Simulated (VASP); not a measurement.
**Pt: single point with LDA**

The system is Pt.

```xyz
4
Lattice="2.7083 0.0000 0.0000 -1.3541 2.3455 0.0000 0.0000 0.0000 9.3530" Properties=species:S:1:pos:R:3 pbc="T T T"
Pt    1.2501    0.8338    3.5074
Pt    1.2501    0.8338    8.1839
Pt    0.1040    1.5116    1.1691
Pt    0.1040    1.5116    5.8456
```

This cell differs from its parent crystal: atoms displaced along several vibrational modes.

```json
{
  "Program": "VASP 6.6.1",
  "Task": "single point",
  "Functional": "LDA",
  "Potentials or basis": "VASP PAW LDA potentials, release 64 (Pt_sv_GW)",
  "Cutoff": "570 eV",
  "k mesh": "18 × 18 × 6",
  "Occupations": "gaussian, width 0.15 eV",
  "Spin": "no spin polarisation"
}
```

The pressure is 0.5 GPa. The largest force is 0.182 eV/Å and the band gap on the k mesh is zero (bands 36 and 37 overlap by 1.44 eV).

Forces on the atoms (eV/Å):
```
Pt   0.147 -0.107  0.000
Pt   0.147 -0.107  0.000
Pt  -0.147  0.107  0.000
Pt  -0.147  0.107  0.000
```

Stress tensor (GPa, compression positive):
```
 0.56 -1.37  0.00
-1.37 -1.09  0.00
 0.00  0.00  1.97
```

Levels at points of the mesh, in eV from the Fermi level:
```tsv
k point	band 34	band 35	band 36	band 37	band 38	band 39
(0.00, 0.00, 0.00)	-1.03	-1.03	-0.91	-0.77	-0.75	-0.75
(0.50, 0.00, 0.00)	0.45	0.45	0.46	2.07	2.11	2.11
(0.00, 0.50, 0.00)	0.45	0.45	0.48	2.04	2.04	2.13
(0.50, 0.50, 0.00)	0.43	0.43	0.64	1.01	1.01	2.95
(0.00, 0.00, 0.50)	-1.92	-1.18	-1.18	-0.68	-0.68	-0.22
(0.50, 0.00, 0.50)	0.42	0.46	0.46	1.00	1.00	3.73
(0.00, 0.50, 0.50)	0.41	0.47	0.47	1.07	1.07	3.68
(0.50, 0.50, 0.50)	0.29	0.58	0.58	2.07	2.07	2.85
```

Run time: 13 min on 1 thread of Intel(R) Xeon(R) 6975P-C (Granite Rapids) (shared host), peak memory 1.3 GiB.

Caveat: the cell differs from its parent crystal (atoms displaced along several vibrational modes); spin-orbit coupling is left out, which moves the levels of the heavy elements.
